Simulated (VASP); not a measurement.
Wanted: the native input for a VASP 6.6.1 run.

```yaml
Task: single point
Functional: r2SCAN
Potentials_or_basis: VASP PAW PBE potentials, release 64 (Zn, Se)
Cutoff: 520 eV
k_mesh: 9 × 9 × 9
Occupations: gaussian, width 0.02 eV
Spin: no spin polarisation
Dipole_correction: no
Further_INCAR_settings: ALGO = Normal; EDIFF = 1e-06; NBANDS = 16
```

Crystal: ZnSe (scan).

```
Zn Se
1.0
     0.04722    2.86604    2.86604
     2.86604    0.04722    2.86604
     2.86604    2.86604    0.04722
Zn Se
1 1
Direct
  0.00133 0.00133 0.00133
  0.24867 0.24867 0.24867
```

This cell differs from its parent crystal: strained cell.

One way to write it, as run:

POSCAR

```
ZnSe
1.0
    0.0472164706      2.8660397666      2.8660397666
    2.8660397666      0.0472164706      2.8660397666
    2.8660397666      2.8660397666      0.0472164706
Zn Se
1 1
Direct
    0.0013292185      0.0013292185      0.0013292185
    0.2486707815      0.2486707815      0.2486707815
```

INCAR.step1

```
SYSTEM = ZnSe
  PREC = Accurate
  ENCUT = 520
  ISMEAR = 0
  SIGMA = 0.02
  LREAL = .FALSE.
  LASPH = .TRUE.
  NELM = 100
  NBANDS = 16
  GGA = PE
  ALGO = Normal
  EDIFF = 1E-4
  LWAVE = .TRUE.
  LCHARG = .FALSE.
```

INCAR.step2

```
SYSTEM = ZnSe
  PREC = Accurate
  ENCUT = 520
  EDIFF = 1E-6
  ISMEAR = 0
  SIGMA = 0.02
  LREAL = .FALSE.
  LASPH = .TRUE.
  NELM = 100
  ALGO = Normal
  ISIF = 2
  LWAVE = .FALSE.
  LCHARG = .TRUE.
  METAGGA = R2SCAN
  LMIXTAU = .TRUE.
  LELF = .TRUE.
  LVHAR = .TRUE.
  NBANDS = 16
  ISTART = 1
```

KPOINTS

```
regular mesh
0
G
  9 9 9
  0 0 0
```

Potentials or basis: VASP PAW PBE potentials, release 64 (Zn, Se).

The run is started by

```console
$ cat potpaw_PBE.64/Zn/POTCAR potpaw_PBE.64/Se/POTCAR > POTCAR
$ cp INCAR.step1 INCAR
$ mpirun -np 1 vasp_std > vasp.out
$ cp INCAR.step2 INCAR
$ mpirun -np 1 vasp_std > vasp.out
```

It gave:

| Property | Result |
| --- | --- |
| Pressure | -0.6 GPa |
| Largest force | 0.004 eV/Å |
| Band gap on the k mesh | 1.77 eV, direct |

Caveat: the cell differs from its parent crystal (strained cell); the PAW data sets were made with another functional, which shifts forces and pressure a little.

It took 4.3 min on 1 thread of AMD EPYC 7R13 Processor (Zen 3), on a shared host, peak memory 0.18 GiB.
